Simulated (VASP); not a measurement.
TaRh3, 4 atoms in the cell. Symmetry: Pm-3m, No. 221, cubic system. The conventional cell has a = 3.890 Å, b = 3.890 Å, c = 3.890 Å, α = 90.00°, β = 90.00°, γ = 90.00°. Ta (site symmetry m-3m) has 12 Rh at 2.75 Å within 3.6 Å. Within 3.6 Å of Rh (site symmetry 4/mmm) lie 4 Ta at 2.75 Å and 8 Rh at 2.75 Å. 

* Program: VASP 6.6.1
* Task: relaxation of the atoms
* Functional: r2SCAN
* Potentials or basis: VASP PAW PBE potentials, release 64 (Ta_pv, Rh_pv)
* Cutoff: 520 eV
* k mesh: 9 × 9 × 9
* Occupations: fermi-dirac, width 0.1 eV
* Spin: no spin polarisation
* Dipole correction: no
* Further INCAR settings: ALGO = Normal; EDIFF = 1e-07; IBRION = 2; EDIFFG = -0.01; NSW = 50

Potentials or basis: VASP PAW PBE potentials, release 64 (Ta_pv, Rh_pv).

Command:

```bash
$ cat potpaw_PBE.64/Ta_pv/POTCAR potpaw_PBE.64/Rh_pv/POTCAR > POTCAR
$ cp INCAR.step1 INCAR
$ mpirun -np 1 vasp_std > vasp.out
$ cp INCAR.step2 INCAR
$ mpirun -np 1 vasp_std > vasp.out
```

Hardware: 1 thread of Intel(R) Xeon(R) Platinum 8259CL CPU @ 2.50GHz (Skylake/Cascade Lake), with other jobs on the host.

Question: Estimate the wall time of this run.

Answer: Run time: 7.8 min on 1 thread of Intel(R) Xeon(R) Platinum 8259CL CPU @ 2.50GHz (Skylake/Cascade Lake), on a shared host, peak memory 0.2 GiB. Counts: k points 35, ion steps 1.
